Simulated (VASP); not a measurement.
Set up this calculation in VASP 6.6.1, as the native input.

```
Task                   : single point
Functional             : r2SCAN
Potentials or basis    : VASP PAW PBE potentials, release 64 (Si)
Cutoff                 : 520 eV
k mesh                 : 8 × 8 × 8
Occupations            : gaussian, width 0.15 eV
Spin                   : no spin polarisation
Dipole correction      : no
Further INCAR settings : ALGO = Normal; EDIFF = 1e-06; NBANDS = 26
```

Crystal: Si.

```
Si
1.0
    -3.44514    3.29848    3.21387
     3.53916   -3.36282    3.37223
     3.22332    3.14100   -3.27821
Si
8
Direct
  0.23235 0.22790 0.23673
  0.52388 0.02268 0.30440
  0.27902 0.47232 0.98081
  0.00783 0.29888 0.52963
  0.75361 0.76239 0.74712
  0.50491 0.04729 0.73473
  0.68306 0.45370 0.96477
  0.01534 0.71483 0.50181
```

This cell differs from its parent crystal: atoms moved at random and the cell strained at random.

These files were run (other wordings do the same):

POSCAR

```
Si
1.0
   -3.4451411421      3.2984758433      3.2138705178
    3.5391589511     -3.3628177664      3.3722302499
    3.2233190305      3.1409956548     -3.2782124409
Si
8
Direct
    0.2323548885      0.2279042534      0.2367336441
    0.5238840641      0.0226827315      0.3043972305
    0.2790160178      0.4723219040     -0.0191935620
    0.0078258452      0.2988809988      0.5296349440
    0.7536113650      0.7623940204      0.7471189595
    0.5049074071      0.0472852894      0.7347321672
    0.6830647039      0.4537018309     -0.0352320106
    0.0153357085      0.7148289715      0.5018086274
```

INCAR.step1

```
PREC = Accurate ; ENCUT = 520
ISMEAR = 0 ; SIGMA = 0.15
LREAL = F ; LASPH = T
NELM = 80 ; NBANDS = 26
GGA = PE ; ALGO = Normal
EDIFF = 1E-4 ; LWAVE = T
LCHARG = F ; KPAR = 4
```

INCAR.step2

```
PREC = Accurate ; ENCUT = 520
EDIFF = 1E-6 ; ISMEAR = 0
SIGMA = 0.15 ; LREAL = F
LASPH = T ; NELM = 80
ALGO = Normal ; ISIF = 2
LWAVE = F ; LCHARG = T
METAGGA = R2SCAN ; LMIXTAU = T
LVHAR = T ; NBANDS = 26
ISTART = 1 ; KPAR = 4
```

KPOINTS

```
regular mesh
0
Gamma
  8 8 8
```

Potentials or basis: VASP PAW PBE potentials, release 64 (Si).

Run with:

```sh
$ cat potpaw_PBE.64/Si/POTCAR > POTCAR
$ cp INCAR.step1 INCAR
$ mpirun -np 4 vasp_std > vasp.out
$ cp INCAR.step2 INCAR
$ mpirun -np 4 vasp_std > vasp.out
```

It gave:

```
Pressure               : 5.3 GPa
Largest force          : 8.167 eV/Å
Band gap on the k mesh : zero (bands 16 and 17 overlap by 0.79 eV)
```

Caveat: the cell differs from its parent crystal (atoms moved at random and the cell strained at random); the cell stands under pressure; semilocal functionals underestimate gaps, and a narrow one can read as zero; the PAW data sets were made with another functional, which shifts forces and pressure a little.

Wall time 26 min on 4 MPI ranks on Oxide Virtual Turin-like Processor, on a shared host, peak memory 0.76 GiB a rank.
